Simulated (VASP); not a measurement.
# ScB2P3 (P6/mmm) in VASP: relaxation of cell and atoms with PBE

Aim: the relaxation of cell and atoms of ScB2P3 with PBE.

Program: VASP 6.6.1. These are calculated values, not measurements. Logs are shortened: lines on timing, memory, paths and dates and some standing lists are left out, and cuts for length are marked.

## 1. The cell of the first run

It takes space group P6/mmm (No. 191, hexagonal). The conventional cell has a = 5.375 Å, b = 5.375 Å, c = 3.696 Å, α = 90.00°, β = 90.00°, γ = 120.00°. Within 4.1 Å of Sc (site symmetry 6/mmm) lie 6 B at 3.10 Å and 12 P at 3.26 Å and 2 Sc at 3.70 Å. B (site symmetry -6m2) has 6 P at 2.41 Å and 3 B at 3.10 Å and 3 Sc at 3.10 Å within 3.2 Å. Within 3.3 Å of P (site symmetry mmm) lie 4 B at 2.41 Å and 4 P at 2.69 Å and 4 Sc at 3.26 Å.

The cell was generated, and may not be a known phase.

## 2. Relaxation of cell and atoms, PBE

Contents of INCAR:

```
SYSTEM = ScB2P3
PREC = Accurate
ENCUT = 500
EDIFF = 1E-7
ISMEAR = 0
SIGMA = 0.2
LREAL = .False.
LASPH = .True.
NELM = 120
ALGO = Normal
ISIF = 3
LWAVE = .False.
LCHARG = .False.
GGA = PE
IBRION = 2
NSW = 36
EDIFFG = -0.08
GGA_COMPAT = .False.
NELMIN = 4
```

Contents of KPOINTS:

```
regular mesh
0
Gamma
  4 4 4
  0 0 0
```

Contents of POSCAR:

```
ScB2P3
1.0
    5.3749871000      0.0000000000      0.0000000000
   -2.6874935500      4.6548753700      0.0000000000
    0.0000000000      0.0000000000      3.6959264300
Sc B P
1 2 3
Direct
    0.0000000000      0.0000000000      0.0000000000
    0.6666666700      0.3333333300      0.0000000000
    0.3333333300      0.6666666700      0.0000000000
    0.5000000000      0.0000000000      0.5000000000
    0.5000000000      0.5000000000      0.5000000000
    0.0000000000      0.5000000000      0.5000000000
```

Potentials or basis: VASP PAW PBE potentials, release 64 (Sc_sv, B, P).

The run is started by

```
$ cat potpaw_PBE.64/Sc_sv/POTCAR potpaw_PBE.64/B/POTCAR potpaw_PBE.64/P/POTCAR > POTCAR
$ mpirun -np 1 vasp_std > vasp.out
```

OUTCAR:

```text
SYSTEM = ScB2P3
   PREC = Accurate
   ENCUT = 500
   EDIFF = 1E-7
   ISMEAR = 0
   LREAL = .False.
   LASPH = .True.
   NELM = 120
   ISIF = 3
   GGA = PE
   IBRION = 2
   NSW = 36
   EDIFFG = -0.08
   NELMIN = 4

 ion  position               nearest neighbor table
   1  0.000  0.000  0.000-
   2  0.667  0.333  0.000-   4 2.41   4 2.41   6 2.41   6 2.41   5 2.41   5 2.41
   3  0.333  0.667  0.000-   4 2.41   4 2.41   6 2.41   6 2.41   5 2.41   5 2.41
   4  0.500  0.000  0.500-   2 2.41   3 2.41   2 2.41   3 2.41   5 2.69   6 2.69   5 2.69   6 2.69

   5  0.500  0.500  0.500-   2 2.41   3 2.41   2 2.41   3 2.41   4 2.69   4 2.69   6 2.69   6 2.69

   6  0.000  0.500  0.500-   2 2.41   3 2.41   2 2.41   3 2.41   4 2.69   4 2.69   5 2.69   5 2.69

  LATTYP: Found a hexagonal cell.
 ALAT       =     5.3749871000
 C/A-ratio  =     0.6876158698

  Lattice vectors:

 A1 = (   5.3749871000,   0.0000000000,   0.0000000000)
 A2 = (  -2.6874935500,   4.6548753700,   0.0000000000)
 A3 = (   0.0000000000,   0.0000000000,   3.6959264300)

Analysis of symmetry for initial positions (statically):
=====================================================================
 Subroutine PRICEL returns:
 Original cell was already a primitive cell.

 Routine SETGRP: Setting up the symmetry group for a
 hexagonal supercell.

 Subroutine GETGRP returns: Found 24 space group operations
 (whereof 24 operations were pure point group operations)
 out of a pool of 24 trial point group operations.

The static configuration has the point symmetry D_6h.

Analysis of symmetry for dynamics (positions and initial velocities):
=====================================================================
 Subroutine PRICEL returns:
 Original cell was already a primitive cell.

 Routine SETGRP: Setting up the symmetry group for a
 hexagonal supercell.

 Subroutine GETGRP returns: Found 24 space group operations
 (whereof 24 operations were pure point group operations)
 out of a pool of 24 trial point group operations.

The dynamic configuration has the point symmetry D_6h.

 Subroutine INISYM returns: Found 24 space group operations
 (whereof 24 operations are pure point group operations),
 and found     1 'primitive' translations

----------------------------------------------------------------------------------------

                                     Primitive cell

  volume of cell :      92.4717

[... 86 lines left out ...]
   NSW    =     36    number of steps for IOM
   IBRION =      2    ionic relax: 0-MD 1-quasi-New 2-CG
   NFREE  =      1    steps in history (QN), initial steepest desc. (CG)
   ISIF   =      3    stress and relaxation
   ISYM   =      2    0-nonsym 1-usesym 2-fastsym
   POTIM  = 0.5000    time-step for ionic-motion
   TEBEG  =    0.0;   TEEND  =   0.0 temperature during run
   PSTRESS=    0.0 pullay stress
   NELECT =      32.0000    total number of electrons
   NUPDOWN=      -1.0000    fix difference up-down
   EMIN   =  10.00;   EMAX   =-10.00  energy-range for DOS
   EFERMI =   0.00;   METHOD = LEGACY
   ISMEAR =     0;   SIGMA  =   0.20  broadening in eV -4-tet -1-fermi 0-gaus
   EFERMI_NEDOS =   21; number of points for ismear=-14 and -15
   IALGO  =     38    algorithm
   IMIX   =      4    mixing-type and parameters
     AMIX     =   0.40;   BMIX     =  1.00
     AMIX_MAG =   1.60;   BMIX_MAG =  1.00
  volume/ion in A,a.u.               =      15.41       104.00
  Fermi-wavevector in a.u.,A,eV,Ry     =   1.149358  2.171971 17.973612  1.321023
  Thomas-Fermi vector in A             =   2.286028
   LORBIT       =      0    0 simple, 1 ext, 2 COOP (PROOUT), +10 PAW based schemes
   GGA     = PE    functional components
   LHFCALC =     F    Hartree Fock is set to
   AEXX    =    0.0000 exact exchange contribution
   IVDW    =     0    specifies the selected vdW correction
   LEPSILON=     F    determine dielectric tensor
   LRPA    =     F    only Hartree local field effects (RPA)
 conjugate gradient relaxation of ions
 non-spin polarized calculation
 Gauss-broadening in eV      SIGMA  =   0.20
  energy-cutoff  :      500.00
  volume of cell :       92.47
 maximum number of plane-waves:      2368
 NGX is ok and might be reduce to    40
   NGX = 19   NGY = 19   NGZ = 13

--------------------------------------- Ionic step        1  -------------------------------------------

 number of electron      31.9999998 magnetization

 Free energy of the ion-electron system (eV)
  ---------------------------------------------------
  ext. energy  EPLUGINS =         0.00000000
  ---------------------------------------------------
  free energy    TOTEN  =       -31.19389998 eV

  energy without entropy =      -31.09722377  energy(sigma->0) =      -31.14556188

------------------------ aborting loop because EDIFF is reached ----------------------------------------

  FORCE on cell =-STRESS in cart. coord.  units (eV):
  Direction    XX          YY          ZZ          XY          YZ          ZX
  --------------------------------------------------------------------------------------
  -------------------------------------------------------------------------------------
  Total       -7.6696086     -7.6696086    -11.8132050      0.0000000      0.0000000      0.0000000
  in kB     -132.8847009   -132.8847007   -204.6772250      0.0000000      0.0000000      0.0000000
  external PRESSURE =    -156.8155422 kB  Pullay stress =       0.0000000 kB
[... 101 lines left out ...]
  FREE ENERGIE OF THE ION-ELECTRON SYSTEM (eV)
  ---------------------------------------------------
  free  energy   TOTEN  =       -32.5090427145 eV

  energy  without entropy=      -32.4041751481  energy(sigma->0) =      -32.45660893

[... ionic steps 4 to 7 ...]

--------------------------------------- Ionic step        8  -------------------------------------------

 number of electron      31.9999997 magnetization

------------------------ aborting loop because EDIFF is reached ----------------------------------------
[... 75 lines left out ...]
--------------------------------------- Ionic step       10  -------------------------------------------

 number of electron      31.9999996 magnetization

 Free energy of the ion-electron system (eV)
  ---------------------------------------------------
  ext. energy  EPLUGINS =         0.00000000
  ---------------------------------------------------
  free energy    TOTEN  =       -33.57803515 eV

  energy without entropy =      -33.53580499  energy(sigma->0) =      -33.55692007

 E-fermi :   8.4229     XC(G=0): -11.4681

 val. band max:        8.2692370102   @ k =   0.2500   0.2500   0.2500
 cond. band min:       8.4653318368   @ k =   0.2500   0.0000   0.2500
 fundamental gap:      0.1960948266
 Fermi energy:         8.4229019925

 k-point     1 :       0.0000    0.0000    0.0000
  band No.  band energies     occupation
      1     -41.3785      2.00000
      2     -20.0474      2.00000
      3     -20.0474      2.00000
      4     -19.6980      2.00000
      5      -7.5584      2.00000
      6      -2.7152      2.00000
[... 298 lines left out ...]
  FREE ENERGIE OF THE ION-ELECTRON SYSTEM (eV)
  ---------------------------------------------------
  free  energy   TOTEN  =       -33.5780351454 eV

  energy  without entropy=      -33.5358049936  energy(sigma->0) =      -33.55692007

 reached required accuracy - stopping structural energy minimisation
```

OSZICAR:

```text
N       E                     dE             d eps       ncg     rms          rms(c)
DAV:   1     0.242099505770E+03    0.24210E+03   -0.12949E+04   480   0.143E+03
DAV:   2    -0.125349402895E+01   -0.24335E+03   -0.23746E+03   488   0.411E+02
DAV:   3    -0.321284816182E+02   -0.30875E+02   -0.29054E+02   784   0.111E+02
[... 114 lines left out ...]
DAV:   3    -0.335781419548E+02    0.48353E-03   -0.22296E-03   780   0.331E-01    0.804E-02
DAV:   4    -0.335780306313E+02    0.11132E-03   -0.51906E-04   712   0.247E-01    0.288E-02
DAV:   5    -0.335780349375E+02   -0.43063E-05   -0.26171E-05   708   0.493E-02    0.570E-03
DAV:   6    -0.335780350985E+02   -0.16092E-06   -0.31272E-06   776   0.183E-02    0.494E-03
DAV:   7    -0.335780351454E+02   -0.46957E-07   -0.10201E-07   348   0.290E-03
  10 F= -.33578035E+02 E0= -.33556920E+02  d E =-.126950E+00
```

CONTCAR:

```text
ScB2P3
   1.00000000000000
     5.4071235336895027   -0.0000000000000000    0.0000000000000000
    -2.7035617668447514    4.6827063380185905   -0.0000000000000000
    -0.0000000000000000   -0.0000000000000000    2.9681517075702311
  Sc              B               P
     1     2     3
Direct
     0.0000000000000000    0.0000000000000000    0.0000000000000000
     0.6666666699999979    0.3333333300000021    0.0000000000000000
     0.3333333300000021    0.6666666699999979    0.0000000000000000
     0.5000000000000000    0.0000000000000000    0.5000000000000000
     0.5000000000000000    0.5000000000000000    0.5000000000000000
     0.0000000000000000    0.5000000000000000    0.5000000000000000

  0.00000000E+00  0.00000000E+00  0.00000000E+00
  0.00000000E+00  0.00000000E+00  0.00000000E+00
  0.00000000E+00  0.00000000E+00  0.00000000E+00
  0.00000000E+00  0.00000000E+00  0.00000000E+00
  0.00000000E+00  0.00000000E+00  0.00000000E+00
  0.00000000E+00  0.00000000E+00  0.00000000E+00
```

It took 4.3 min on 1 thread of Intel Xeon 8481C, shared host; peak memory 0.22 GiB.

What came out:

```yaml
Free_energy: -33.5780 eV
Relaxed_volume: 12.53 Å³/atom
Relaxed_cell: a = 5.407 Å, b = 5.407 Å, c = 2.968 Å, α = 90.00°, β = 90.00°, γ = 120.00°
Space_group_after_relaxing_to_0.1_Å: P6/mmm (No. 191)
Energy_gained_by_relaxing: 397.4 meV/atom
Ionic_steps: 10
Pressure_after_relaxing: 0.0 GPa
Band_gap_on_the_k_mesh: zero (bands 16 and 17 overlap by 1.91 eV)
```

Step by step:
| step | energy change (eV) | largest force (eV/Å) | pressure (GPa) | volume (Å³) |
| --- | --- | --- | --- | --- |
| 1 | 0.0000 | 0.0000 | -15.68 | 92.47 |
| 2 | -1.2883 | 0.0000 | -1.84 | 73.69 |
| 3 | -1.3151 | 0.0000 | 1.26 | 71.41 |
| 4 | -1.7038 | 0.0000 | 3.51 | 70.57 |
| 5 | -2.1624 | 0.0000 | 11.43 | 68.87 |
| 6 | -2.2514 | 0.0000 | 9.25 | 70.54 |
| 7 | -2.2572 | 0.0000 | 8.54 | 71.14 |
| 8 | -2.3489 | 0.0000 | 4.32 | 72.98 |
| 9 | -2.3834 | 0.0000 | -0.55 | 75.47 |
| 10 | -2.3841 | 0.0000 | 0.01 | 75.15 |

Final structure:
```yaml
crystal:
  lattice:
    - [5.40712, 0.00000, 0.00000]
    - [-2.70356, 4.68271, 0.00000]
    - [0.00000, 0.00000, 2.96815]
  atoms:
    - { symbol: Sc, position: [0.00000, 0.00000, 0.00000] }
    - { symbol: B, position: [0.66667, 0.33333, 0.00000] }
    - { symbol: B, position: [0.33333, 0.66667, 0.00000] }
    - { symbol: P, position: [0.50000, 0.00000, 0.50000] }
    - { symbol: P, position: [0.50000, 0.50000, 0.50000] }
    - { symbol: P, position: [0.00000, 0.50000, 0.50000] }
```

Caveat: the k points lie up to 0.53 Å⁻¹ apart in the final cell, too coarse for converged energies and pressures of a metal; the volume moved by over 15 % at a fixed basis, so the end points are rough.

The gap in the log of VASP goes by the Fermi energy; the results here count the filled bands.